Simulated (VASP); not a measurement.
Wanted: the native input for a VASP 6.6.1 run.

```
Task                               : single point
Functional                         : PBE-based global hybrid with 40 % exact exchange
Potentials or basis                : VASP PAW PBE potentials, release 64 (Na_pv, S)
Cutoff                             : 400 eV
k mesh                             : 4 × 4 × 2
Occupations                        : gaussian, width 0.05 eV
Spin                               : no spin polarisation
Dipole correction                  : no
Grid for exact exchange (PRECFOCK) : Normal
Share of exact exchange            : 0.4
Further INCAR settings             : ALGO = Normal; EDIFF = 1e-06; NBANDS = 29
```

Crystal: Na2S.

```
Na S
1.0
     4.43869    0.00000    0.00000
    -2.21934    3.84402    0.00000
     0.00000    0.00000    5.78415
Na S
4 2
Direct
  0.00000 0.00000 0.00000
  0.00000 0.00000 0.50000
  0.33333 0.66667 0.75000
  0.66667 0.33333 0.25000
  0.33333 0.66667 0.25000
  0.66667 0.33333 0.75000
```

These files were run (other wordings do the same):

POSCAR

```
Na2S
1.0
    4.4386880047      0.0000000000      0.0000000000
   -2.2193440023      3.8440165716      0.0000000000
    0.0000000000      0.0000000000      5.7841544225
Na S
4 2
Direct
    0.0000000000      0.0000000000      0.0000000000
    0.0000000000      0.0000000000      0.5000000000
    0.3333333333      0.6666666667      0.7500000000
    0.6666666667      0.3333333333      0.2500000000
    0.3333333333      0.6666666667      0.2500000000
    0.6666666667      0.3333333333      0.7500000000
```

INCAR.step1

```
  PREC = Accurate
  ENCUT = 400
  EDIFF = 1E-5
  ISMEAR = 0
  SIGMA = 0.05
  LREAL = F
  LASPH = T
  NELM = 120
  ALGO = Normal
  ISIF = 2
  LWAVE = T
  NBANDS = 29
  GGA = PE
  GGA_COMPAT = F
```

INCAR.step2

```
  PREC = Accurate
  ENCUT = 400
  EDIFF = 1E-6
  ISMEAR = 0
  SIGMA = 0.05
  LREAL = F
  LASPH = T
  NELM = 120
  ALGO = Normal
  ISIF = 2
  LWAVE = F
  LCHARG = T
  GGA = PE
  LHFCALC = T
  AEXX = 0.4
  PRECFOCK = Normal
  LELF = T
  LVHAR = T
  NBANDS = 29
  ISTART = 1
  GGA_COMPAT = F
```

KPOINTS

```
regular mesh
0
Gamma
  4 4 2
```

Potentials or basis: VASP PAW PBE potentials, release 64 (Na_pv, S).

Command:

```sh
$ cat potpaw_PBE.64/Na_pv/POTCAR potpaw_PBE.64/S/POTCAR > POTCAR
$ cp INCAR.step1 INCAR
$ mpirun -np 1 vasp_std > vasp.out
$ cp INCAR.step2 INCAR
$ mpirun -np 1 vasp_std > vasp.out
```

Results of the run:

```yaml
Pressure: 8.6 GPa
Band_gap_on_the_k_mesh: 5.35 eV
```

Caveat: the k points lie up to 0.54 Å⁻¹ apart; the PAW data sets were made with another functional, which shifts forces and pressure a little.

It took 8.3 min on 1 thread of Intel(R) Xeon(R) 6975P-C (Granite Rapids) (shared host), peak memory 0.19 GiB.
